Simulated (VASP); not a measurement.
A run of VASP 6.6.1 is set up as follows.

File INCAR:

```
SYSTEM = NbW2
PREC = Accurate
ENCUT = 520
EDIFF = 1E-6
ISMEAR = 0
SIGMA = 0.1
LREAL = .False.
LASPH = .True.
NELM = 100
ALGO = Fast
ISIF = 2
LWAVE = .False.
LCHARG = .False.
GGA = PE
NBANDS = 50
```

The input KPOINTS:

```
regular mesh
0
Gamma
  4 4 6
  0 0 0
```

The input POSCAR:

```
NbW2
1.0
    5.4070094335      0.0000000000      0.0000000000
    0.0000000000      5.4070094335      0.0000000000
    0.0000000000      0.0000000000      3.4826601902
Nb W
2 4
Direct
    0.0000000000      0.0000000000      0.0000000000
    0.5000000000      0.5000000000      0.5000000000
    0.3060000000      0.3060000000      0.0000000000
    0.1940000000      0.8060000000      0.5000000000
    0.6940000000      0.6940000000      0.0000000000
    0.8060000000      0.1940000000      0.5000000000
```

Potentials or basis: VASP PAW PBE potentials, release 64 (Nb_sv, W_sv).

Launch:

```sh
$ cat potpaw_PBE.64/Nb_sv/POTCAR potpaw_PBE.64/W_sv/POTCAR > POTCAR
$ mpirun -np 1 vasp_std > vasp.out
```

Q: Estimate the pressure.

A: 60.3 GPa.

Q: Predict the band gap on the k mesh.

A: Zero (bands 41 and 42 overlap by 1.77 eV).

Forces in eV/Å, atoms in the order of the input:
```
Nb   0.000  0.000  0.000
Nb   0.000  0.000  0.000
W   -2.041 -2.041  0.000
W    2.041 -2.041  0.000
W    2.041  2.041  0.000
W   -2.041  2.041  0.000
```

Caveat: the stress differs along the axes, from 53 to 75 GPa; spin-orbit coupling is left out, which moves the levels of the heavy elements; forces of over 1 eV/Å act on the atoms, so gaps and moduli don't describe the material at rest.

Run time: the PBE single point behind this (6 atoms in its input) took 3 min (wall time) on one MPI rank of AMD EPYC 9R45 (Zen 5). The host was shared with other jobs, which can slow a run.
